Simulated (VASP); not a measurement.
# Ti3Al5 (P1) in VASP: single point with PBEsol

Aim: the single point of Ti3Al5 with PBEsol.

Program: VASP 6.6.1. These are calculated values, not measurements. Logs are shortened: lines on timing, memory, paths and dates and some standing lists are left out, and cuts for length are marked.

## 1. The cell of the first run

The typed cell holds 8 atoms: a = 3.885 Å, b = 4.002 Å, c = 8.052 Å, α = 90.00°, β = 90.00°, γ = 90.00°.

## 2. Single point, PBEsol (all Al atoms moved -0.050 Å, as atom 4 along Cartesian [1 1 1])

INCAR

```
SYSTEM = Ti3Al5
ALGO = Normal
EDIFF = 1E-6
ENCUT = 500
GGA = PS
GGA_COMPAT = .FALSE.
ISIF = 2
ISMEAR = 0
LASPH = .TRUE.
LCHARG = .FALSE.
LREAL = .FALSE.
LWAVE = .FALSE.
NBANDS = 36
NELM = 120
PREC = Accurate
SIGMA = 0.15
```

KPOINTS

```
k-points
0
G
  10 10 6
  0 0 0
```

POSCAR

```
Ti3Al5
1.0
    3.8854354518      0.0000000000      0.0000000000
    0.0000000000      4.0017892621      0.0000000000
    0.0000000000      0.0000000000      8.0524372240
Ti Al
3 5
Direct
    0.0000000000      0.5000000000      0.2646132917
    0.0000000000      0.5000000000      0.7353867083
    0.5000000000      0.5000000000      0.0000000000
   -0.0074296726     -0.0072136516     -0.0035849411
   -0.0074296726     -0.0072136516      0.4964150589
    0.4925703274      0.4927863484      0.4964150589
    0.4925703274     -0.0072136516      0.2381177986
    0.4925703274     -0.0072136516      0.7547123192
```

Potentials or basis: VASP PAW PBE potentials, release 64 (Ti_sv, Al).

On the command line:

```
$ cat potpaw_PBE.64/Ti_sv/POTCAR potpaw_PBE.64/Al/POTCAR > POTCAR
$ mpirun -np 1 vasp_std > vasp.out
```

OUTCAR:

```text
SYSTEM = Ti3Al5
   EDIFF = 1E-6
   ENCUT = 500
   GGA = PS
   ISIF = 2
   ISMEAR = 0
   LASPH = .TRUE.
   LREAL = .FALSE.
   NELM = 120
   PREC = Accurate

 ion  position               nearest neighbor table
   1  0.000  0.500  0.265-   6 2.67   6 2.72   5 2.72   7 2.76   5 2.76   7 2.80   7 2.80   7 2.84
                             3 2.88   3 2.88   4 2.92   4 2.96
   2  0.000  0.500  0.735-   6 2.71   8 2.75   6 2.76   5 2.76   8 2.79   8 2.79   5 2.80   8 2.83
                             4 2.88   3 2.88   3 2.88   4 2.92
   3  0.500  0.500  0.000-   4 2.75   7 2.75   4 2.79   4 2.79   8 2.79   7 2.79   4 2.83   8 2.83
                             1 2.88   2 2.88   1 2.88   2 2.88
   4  0.993  0.993  0.996-   3 2.75   8 2.75   8 2.75   7 2.75   7 2.75   3 2.79   3 2.79   3 2.83
                             2 2.88   2 2.92   1 2.92   1 2.96
   5  0.993  0.993  0.496-   1 2.72   2 2.76   1 2.76   6 2.79   6 2.79   6 2.79   6 2.79   2 2.80
                             7 2.85   7 2.85   8 2.85   8 2.85
   6  0.493  0.493  0.496-   1 2.67   2 2.71   1 2.72   2 2.76   5 2.79   5 2.79   5 2.79   5 2.79
                             7 2.89   7 2.89   8 2.89   8 2.89
   7  0.493  0.993  0.238-   4 2.75   4 2.75   3 2.75   1 2.76   3 2.79   1 2.80   1 2.80   1 2.84
                             5 2.85   5 2.85   6 2.89   6 2.89
   8  0.493  0.993  0.755-   4 2.75   4 2.75   2 2.75   3 2.79   2 2.79   2 2.79   3 2.83   2 2.83
                             5 2.85   5 2.85   6 2.89   6 2.89

  LATTYP: Found a simple orthorhombic cell.
 ALAT       =     3.8854354518
 B/A-ratio  =     1.0299461442
 C/A-ratio  =     2.0724671208

  Lattice vectors:

 A1 = (   3.8854354518,   0.0000000000,   0.0000000000)
 A2 = (   0.0000000000,   4.0017892621,   0.0000000000)
 A3 = (   0.0000000000,   0.0000000000,   8.0524372240)

Analysis of symmetry for initial positions (statically):
=====================================================================
 Subroutine PRICEL returns:
 Original cell was already a primitive cell.

 Routine SETGRP: Setting up the symmetry group for a
 simple orthorhombic supercell.

 Subroutine GETGRP returns: Found  1 space group operations
 (whereof  1 operations were pure point group operations)
 out of a pool of  8 trial point group operations.

The static configuration has the point symmetry C_1 .

Analysis of symmetry for dynamics (positions and initial velocities):
=====================================================================
 Subroutine PRICEL returns:
 Original cell was already a primitive cell.

 Routine SETGRP: Setting up the symmetry group for a
 simple orthorhombic supercell.

[... 124 lines left out ...]
   POTIM  = 0.5000    time-step for ionic-motion
   TEBEG  =    0.0;   TEEND  =   0.0 temperature during run
   PSTRESS=    0.0 pullay stress
   NELECT =      51.0000    total number of electrons
   NUPDOWN=      -1.0000    fix difference up-down
   EMIN   =  10.00;   EMAX   =-10.00  energy-range for DOS
   EFERMI =   0.00;   METHOD = LEGACY
   ISMEAR =     0;   SIGMA  =   0.15  broadening in eV -4-tet -1-fermi 0-gaus
   EFERMI_NEDOS =   21; number of points for ismear=-14 and -15
   IALGO  =     38    algorithm
   IMIX   =      4    mixing-type and parameters
     AMIX     =   0.40;   BMIX     =  1.00
     AMIX_MAG =   1.60;   BMIX_MAG =  1.00
  volume/ion in A,a.u.               =      15.65       105.62
  Fermi-wavevector in a.u.,A,eV,Ry     =   1.213550  2.293278 20.037361  1.472704
  Thomas-Fermi vector in A             =   2.348999
   LORBIT       =      0    0 simple, 1 ext, 2 COOP (PROOUT), +10 PAW based schemes
   GGA     = PS    functional components
   LHFCALC =     F    Hartree Fock is set to
   AEXX    =    0.0000 exact exchange contribution
   IVDW    =     0    specifies the selected vdW correction
   LEPSILON=     F    determine dielectric tensor
   LRPA    =     F    only Hartree local field effects (RPA)
 non-spin polarized calculation
 Gauss-broadening in eV      SIGMA  =   0.15
  energy-cutoff  :      500.00
  volume of cell :      125.20
 maximum number of plane-waves:      3218
   NGX = 15   NGY = 15   NGZ = 29

 number of electron      50.9999991 magnetization

 Free energy of the ion-electron system (eV)
  ---------------------------------------------------
  ext. energy  EPLUGINS =         0.00000000
  ---------------------------------------------------
  free energy    TOTEN  =       -48.80117500 eV

  energy without entropy =      -48.74659837  energy(sigma->0) =      -48.77388669

 E-fermi :   8.6034     XC(G=0): -11.0824

 val. band max:        8.6030098056   @ k =  -0.3000  -0.2000   0.3333
 cond. band min:       8.6037567832   @ k =   0.5000   0.2000  -0.3333
 fundamental gap:      0.0007469776
 Fermi energy:         8.6034144900

 k-point     1 :       0.0000    0.0000    0.0000
  band No.  band energies     occupation
      1     -47.8249      2.00000
      2     -47.7942      2.00000
      3     -47.6426      2.00000
      4     -24.2952      2.00000
      5     -24.2682      2.00000
      6     -24.2279      2.00000
[... 925 lines left out ...]
     35      11.5032      0.00000
     36      12.1380      0.00000

 [... further k-points ...]

------------------------ aborting loop because EDIFF is reached ----------------------------------------

  FORCE on cell =-STRESS in cart. coord.  units (eV):
  Direction    XX          YY          ZZ          XY          YZ          ZX
  --------------------------------------------------------------------------------------
  -------------------------------------------------------------------------------------
  Total        0.1031275      0.1042112      0.1072524      0.0465803      0.0410268      0.0119904
  in kB        1.3196658      1.3335331      1.3724488      0.5960620      0.5249972      0.1534341
  external PRESSURE =       1.3418826 kB  Pullay stress =       0.0000000 kB

 VOLUME and BASIS-vectors are now :
 -----------------------------------------------------------------------------
  energy-cutoff  :      500.00
  volume of cell :      125.20
      direct lattice vectors                 reciprocal lattice vectors
     3.885435452  0.000000000  0.000000000     0.257371410  0.000000000  0.000000000
     0.000000000  4.001789262  0.000000000     0.000000000  0.249888221  0.000000000
     0.000000000  0.000000000  8.052437224     0.000000000  0.000000000  0.124186004

 POSITION                                       TOTAL-FORCE (eV/Angst)
 -----------------------------------------------------------------------------------
      0.00000      2.00089      2.13078        -0.244082     -0.234253     -0.224635
      0.00000      2.00089      5.92166        -0.235291     -0.231453     -0.193491
      1.94272      2.00089      0.00000        -0.154033     -0.209973     -0.146757
      3.85657      3.97292      8.02357         0.149840      0.164826      0.083724
      3.85657      3.97292      3.99735         0.041481      0.138769      0.146004
      1.91385      1.97203      3.99735         0.174999      0.042753      0.151382
      1.91385      3.97292      1.91743         0.131363      0.168695      0.098963
      1.91385      3.97292      6.07727         0.135724      0.160635      0.084810
 -----------------------------------------------------------------------------------
    total drift:                                0.000100      0.000163      0.000150

  FREE ENERGIE OF THE ION-ELECTRON SYSTEM (eV)
  ---------------------------------------------------
  free  energy   TOTEN  =       -48.8011749995 eV

  energy  without entropy=      -48.7465983720  energy(sigma->0) =      -48.77388669
```

stdout:

```text
POSCAR found type information on POSCAR TiAl
 POSCAR found :  2 types and       8 ions
 scaLAPACK will be used
 -----------------------------------------------------------------------------
|                                                                             |
|                                                                             |
|     You enforced a specific xc type in the INCAR file but a different       |
|     I HOPE YOU KNOW WHAT YOU ARE DOING!                                     |
|                                                                             |
 -----------------------------------------------------------------------------

 LDA part: xc-table for (Slater+PW92), standard interpolation
 POSCAR, INCAR and KPOINTS ok, starting setup
 FFT: planning ... GRIDC
 FFT: planning ... GRID_SOFT
 FFT: planning ... GRID
 WAVECAR not read
 entering main loop
```

It took 34 min on 1 thread of AMD EPYC 7R13, shared host; peak memory 0.92 GiB.

What came out:

| Property | Result |
| --- | --- |
| Free energy | -48.8012 eV |
| Pressure | 0.1 GPa |
| Largest force | 0.406 eV/Å |
| Band gap on the k mesh | zero (an odd number of electrons rules out a gap without spin polarisation) |

Forces in eV/Å, atoms in the order of the input:
```
Ti  -0.244 -0.234 -0.225
Ti  -0.235 -0.231 -0.193
Ti  -0.154 -0.210 -0.147
Al   0.150  0.165  0.084
Al   0.041  0.139  0.146
Al   0.175  0.043  0.151
Al   0.131  0.169  0.099
Al   0.136  0.161  0.085
```

Stress tensor (GPa, compression positive):
```
0.13 0.06 0.02
0.06 0.13 0.05
0.02 0.05 0.14
```

Caveat: the cell differs from its parent crystal (all Al atoms moved -0.050 Å, as atom 4 along Cartesian [1 1 1]); the PAW data sets were made with another functional, which shifts forces and pressure a little.
